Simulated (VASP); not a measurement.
A run of VASP 6.6.1:

POSCAR

```
BaCaF4
1.0
    4.0706559646      0.0000000000      0.0000000000
    0.0000000000      4.0706559646      0.0000000000
    0.0000000000      0.0000000000      5.9647005680
Ba F Ca
1 4 1
Direct
    0.0000000000      0.0000000000      0.0000000000
    0.0000000000      0.5000000000      0.7227238450
    0.0000000000      0.5000000000      0.2772761550
    0.5000000000      0.0000000000      0.2772761550
    0.5000000000      0.0000000000      0.7227238450
    0.5000000000      0.5000000000      0.5000000000
```

The input INCAR.step1:

```
SYSTEM = BaCaF4
  PREC = Accurate
  ENCUT = 520
  EDIFF = 1E-5
  ISMEAR = 0
  SIGMA = 0.01
  LREAL = .FALSE.
  LASPH = .TRUE.
  NELM = 100
  ALGO = Normal
  ISIF = 2
  LWAVE = .TRUE.
  NBANDS = 33
  GGA = PE
  KPAR = 4
```

The input INCAR.step2:

```
SYSTEM = BaCaF4
  PREC = Accurate
  ENCUT = 520
  EDIFF = 1E-6
  ISMEAR = 0
  SIGMA = 0.01
  LREAL = .FALSE.
  LASPH = .TRUE.
  NELM = 100
  ALGO = Normal
  ISIF = 2
  LWAVE = .FALSE.
  LCHARG = .TRUE.
  GGA = PE
  LHFCALC = .TRUE.
  AEXX = 0.25
  PRECFOCK = Fast
  LVHAR = .TRUE.
  NBANDS = 33
  ISTART = 1
  KPAR = 4
```

KPOINTS

```
regular mesh
0
G
  4 4 4
  0 0 0
```

Potentials or basis: VASP PAW PBE potentials, release 64 (Ba_sv, F, Ca_sv).

Command:

```console
$ cat potpaw_PBE.64/Ba_sv/POTCAR potpaw_PBE.64/F/POTCAR potpaw_PBE.64/Ca_sv/POTCAR > POTCAR
$ cp INCAR.step1 INCAR
$ mpirun -np 4 vasp_std > vasp.out
$ cp INCAR.step2 INCAR
$ mpirun -np 4 vasp_std > vasp.out
```

Hardware: 4 MPI ranks on Intel(R) Xeon(R) Platinum 8488C (Sapphire Rapids), on a shared host.

Q: How long does it take, and how much memory?

A: Run time: 27 min on 4 MPI ranks on Intel(R) Xeon(R) Platinum 8488C (Sapphire Rapids) (shared host), peak memory 0.27 GiB a rank. Counts: k points 18.
